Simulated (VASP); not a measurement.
Bi:

```
CELL_PARAMETERS angstrom
3.67000 0.00000 0.00000
-1.83500 3.17831 0.00000
0.00000 0.00000 5.99311
ATOMIC_POSITIONS crystal
Bi 0.33333 0.66667 0.25000
Bi 0.66667 0.33333 0.75000
```

This isn't the form of Bi at room conditions, which is rhombohedral.

* Program: VASP 6.6.1
* Task: relaxation of cell and atoms
* Functional: LDA
* Potentials or basis: VASP PAW LDA potentials, release 64 (Bi_d)
* Cutoff: 600 eV
* k mesh: 14 × 14 × 7
* Occupations: methfessel-paxton, width 0.1 eV
* Spin: no spin polarisation

At the start: pressure -7.3 GPa; volume 34.95 Å³/atom.

Q: How do energy, volume and symmetry change on relaxing?

A: Over 12 steps the energy falls by 147.4 meV/atom and the volume is 29.54 Å³/atom (-15.5 %); space group P6_3/mmc (No. 194, to 0.1 Å) before and after.

The path:
| step | energy change (eV) | largest force (eV/Å) | pressure (GPa) | volume (Å³) |
| --- | --- | --- | --- | --- |
| 1 | 0.0000 | 0.0000 | -7.29 | 69.91 |
| 2 | -0.2189 | 0.0000 | 5.27 | 55.02 |
| 3 | -0.2837 | 0.0000 | 0.01 | 59.18 |
| 4 | -0.2836 | 0.0000 | -0.23 | 59.39 |
| 5 | -0.2840 | 0.0000 | -0.21 | 59.37 |
| 6 | -0.2863 | 0.0000 | -0.21 | 59.34 |
| 7 | -0.2928 | 0.0000 | -0.17 | 59.26 |
| 8 | -0.2882 | 0.0000 | 0.15 | 59.05 |
| 9 | -0.2948 | 0.0000 | -0.11 | 59.20 |
| 10 | -0.2948 | 0.0000 | -0.11 | 59.18 |
| 11 | -0.2939 | 0.0000 | 0.57 | 58.58 |
| 12 | -0.2948 | 0.0000 | 0.00 | 59.08 |

Final structure:
```cif
data_structure
_symmetry_space_group_name_H-M 'P 1'
_symmetry_Int_Tables_number 1
_cell_length_a 3.4153
_cell_length_b 3.4153
_cell_length_c 5.8491
_cell_angle_alpha 90.000
_cell_angle_beta 90.000
_cell_angle_gamma 120.000
_cell_volume 59.08
loop_
_atom_site_label
_atom_site_type_symbol
_atom_site_fract_x
_atom_site_fract_y
_atom_site_fract_z
_atom_site_occupancy
Bi1 Bi 0.33333 0.66667 0.25000 1
Bi2 Bi 0.66667 0.33333 0.75000 1
```

Caveat: the volume moved by over 15 % at a fixed basis, so the end points are rough.

Time and hardware: the LDA cell relaxation behind this (2 atoms in its input) needed 6.2 min of wall time on one MPI rank of Intel Xeon 6975P-C (Granite Rapids). Launch command: `mpirun -np 1 vasp_std > vasp.out`. The host was shared with other jobs, which can slow a run.
